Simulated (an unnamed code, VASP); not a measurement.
**MgSe in VASP and in the unnamed code**

```
Mg Se
1.0
     4.40732    0.00000    0.00000
    -2.20366    3.81685    0.00000
     0.00000    0.00000    5.77586
Mg Se
2 2
Direct
  0.33333 0.66667 0.75000
  0.66667 0.33333 0.25000
  0.33333 0.66667 0.25000
  0.66667 0.33333 0.75000
```

Change from the starting cell: species swapped into the BN type (P6_3/mmc, No. 194).

Alike in both runs: task single point; functional PBE; k mesh 6 × 6 × 4; occupations gaussian, width 0.1 eV; no spin polarisation.

|  | VASP | unnamed code |
| --- | --- | --- |
| version | VASP 6.6.1 | unnamed code |
| potentials or method | VASP PAW PBE potentials, release 64 (Mg, Se), cutoff 600 eV | scalar-relativistic, plane waves, PAW |
| valence electrons in the cell | 16 | 52 |

```csv
,VASP,unnamed code,unnamed code less VASP
gap on the k mesh at the Fermi level (eV),1.95,1.96,+0.008
least direct gap on the mesh (eV),1.95,1.96,+0.008
pressure (GPa),2.2,2.3,+0.05
"traceless stress, the component that is largest in VASP (GPa)",-2.39,-2.39,+0.006
```

VASP's potentials hold 16 valence electrons a cell and the unnamed code's 52, so a difference there can come from the potentials and not from the codes.

Time and hardware:

|  | VASP | unnamed code |
| --- | --- | --- |
| wall time | not given | 2.5 s |
| run on | 1 core | 1 thread |
| processor | Intel Xeon Platinum 8375C (Ice Lake) | Intel Xeon at 2.3 GHz |
| launch command | `mpirun -np 1 vasp_std > vasp.out` | `dft run input.yaml --threads 1 --pin off --max-ram 2304MiB --backend cpu --events-out ev --progress --plain --runs-dir out` |

Each time is that of a single run on a shared host, so it is rough. A run may also have computed things that aren't shown. The unnamed code was a development build.
